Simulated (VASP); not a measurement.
A run of VASP 6.6.1:

File INCAR:

```
SYSTEM = RbBa3
PREC = Accurate ; ENCUT = 500
EDIFF = 1E-6 ; ISMEAR = -1
SIGMA = 0.05 ; LREAL = .FALSE.
LASPH = .TRUE. ; NELM = 120
ALGO = Normal ; ISIF = 2
LWAVE = .FALSE. ; LCHARG = .FALSE.
NBANDS = 28 ; GGA_COMPAT = .FALSE.
```

Contents of KPOINTS:

```
regular mesh
0
G
  4 4 4
  0 0 0
```

The input POSCAR:

```
RbBa3
1.0
    0.0000000000      5.1346847389      5.1346847389
    5.1346847389      0.0000000000      5.1346847389
    5.1346847389      5.1346847389      0.0000000000
Rb Ba
1 3
Direct
    0.0000000000      0.0000000000      0.0000000000
    0.2500000000      0.2500000000      0.2500000000
    0.7500000000      0.7500000000      0.7500000000
    0.5000000000      0.5000000000      0.5000000000
```

Potentials or basis: VASP PAW LDA potentials, release 64 (Rb_sv, Ba_sv).

Launch:

```bash
$ cat potpaw_LDA.64/Rb_sv/POTCAR potpaw_LDA.64/Ba_sv/POTCAR > POTCAR
$ mpirun -np 1 vasp_std > vasp.out
```

Hardware: 1 thread of Intel(R) Xeon(R) Processor (Emerald Rapids) (shared host).

**Question.** Estimate the wall time of this run.

**Answer.** Run time: 55 s on 1 thread of Intel(R) Xeon(R) Processor (Emerald Rapids), with other jobs on the host, peak memory 0.31 GiB. Counts: scf iterations 11, k points 8.
